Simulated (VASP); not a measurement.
Runs of VASP 6.6.1 on KCl. The structure is that of space group Fm-3m (No. 225), or close to it. The cells are those of the table. 

```csv
task,cell,smearing,gap on the mesh (eV),pressure (GPa)
relaxation of cell and atoms,"relaxed from a = 4.659 Å, angles 60.0°, 2 atoms",gaussian 0.02 eV,5.04,0.0
single point,"a = 4.659 Å, angles 60.0°, 2 atoms",gaussian 0.1 eV,4.74,(a)
single point,"a = 4.515 Å, angles 60.0°, 2 atoms",gaussian 0.02 eV,5.04,0.0
relaxation of cell and atoms,"relaxed from a = 4.515 Å, angles 60.0°, 2 atoms",gaussian 0.02 eV,5.04,0.0
```

Alike in all rows: level PBE; potentials or basis VASP PAW PBE potentials, release 64 (K_sv, Cl); no spin polarisation; k mesh 6 × 6 × 6; cutoff (eV) 500.

Fill in the values left out.

(a) -1.2.

Caveats: the relaxation stopped at its first step, so nothing moved (some runs).

Time and hardware: 4 timed runs behind this (inputs of 2 atoms) took 13 to 46 s of wall time each, on one MPI rank of Intel Xeon Platinum 8488C (Sapphire Rapids). The hosts were shared with other jobs.
